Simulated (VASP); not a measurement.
Write the native input for VASP 6.6.1 that does the following.

* Task: single point
* Functional: PBE
* Potentials or basis: VASP PAW PBE potentials, release 64 (Mg, I)
* Cutoff: 600 eV
* k mesh: 6 × 6 × 4
* Occupations: tetrahedron
* Spin: no spin polarisation
* Dipole correction: no
* Further INCAR settings: ALGO = Normal; EDIFF = 1e-06; NBANDS = 15

The structure of MgI2 lies in POSCAR:

```
MgI2
1.0
    4.1566377955      0.0000000000      0.0000000000
   -2.0783188977      3.5997539252      0.0000000000
    0.0000000000      0.0000000000      6.8756120274
Mg I
1 2
Direct
    0.0000000000      0.0000000000      0.0000000000
    0.3333333333      0.6666666667      0.2425739793
    0.6666666667      0.3333333333      0.7574260207
```

One way to write it, as run:

INCAR

```
ALGO     = Normal         # electronic algorithm
EDIFF    = 1E-6           # SCF threshold, eV
ENCUT    = 600            # plane-wave cutoff, eV
GGA      = PE             # functional
GGA_COMPAT= False        
ISIF     = 2              # what is computed and relaxed
ISMEAR   = -5             # smearing method
LASPH    = True           # aspherical terms in the spheres
LCHARG   = True           # write CHGCAR
LELF     = True           # ELF
LREAL    = False          # projectors in reciprocal space
LVHAR    = True         
LWAVE    = False          # write WAVECAR
NBANDS   = 15             # bands
NELM     = 120            # most SCF steps
PREC     = Accurate       # precision mode
SIGMA    = 0.1            # smearing width, eV
```

KPOINTS

```
k-points
0
Gamma
  6 6 4
```

Potentials or basis: VASP PAW PBE potentials, release 64 (Mg, I).

Command:

```console
$ cat potpaw_PBE.64/Mg/POTCAR potpaw_PBE.64/I/POTCAR > POTCAR
$ mpirun -np 1 vasp_std > vasp.out
```

It gave:

The pressure is 1.1 GPa and the band gap on the k mesh is 3.51 eV (least direct gap 3.68 eV).

Caveat: spin-orbit coupling is left out, which moves the levels of the heavy elements; this functional lacks dispersion, which binds layers or chains, so the pressure and a relaxed spacing across them are unreliable.

Wall time 45 s on 1 thread of Intel Xeon 8481C (shared host), peak memory 0.27 GiB.
